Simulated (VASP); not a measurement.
Write the native input for VASP 6.6.1 that does the following.

| Quantity | Value |
| --- | --- |
| Task | single point |
| Functional | PBE |
| Potentials or basis | VASP PAW PBE potentials, release 64 (C) |
| Cutoff | 520 eV |
| k mesh | 9 × 9 × 20 |
| Occupations | gaussian, width 0.02 eV |
| Spin | no spin polarisation |
| Dipole correction | no |
| Further INCAR settings | ALGO = Normal; EDIFF = 1e-07; NBANDS = 8 |

The structure of C lies in POSCAR:

```
C
1.0
    3.6153521951      0.0000000000      0.0000000000
   -1.8076760975      3.1309868446      0.0000000000
    0.0000000000      0.0000000000      1.2839134613
C
1
Direct
    0.0000000000      0.0000000000      0.0000000000
```

The cell was generated, and may not be a known phase.

One way to write it, as run:

INCAR

```
ALGO = Normal ; EDIFF = 1E-7
ENCUT = 520 ; GGA = PE
ISIF = 2 ; ISMEAR = 0
LASPH = T ; LCHARG = F
LREAL = F ; LWAVE = F
NBANDS = 8 ; NELM = 80
PREC = Accurate ; SIGMA = 0.02
```

KPOINTS

```
k-points
0
Gamma
  9 9 20
```

Potentials or basis: VASP PAW PBE potentials, release 64 (C).

Run with:

```bash
$ cat potpaw_PBE.64/C/POTCAR > POTCAR
$ mpirun -np 1 vasp_std > vasp.out
```

Results of the run:

* Pressure: -0.2 GPa
* Band gap on the k mesh: zero (bands 2 and 3 overlap by 14.76 eV)

Wall time 8.3 s on 1 thread of AMD EPYC 9R45 96-Core Processor (Zen 5), with other jobs on the host, peak memory 0.09 GiB.
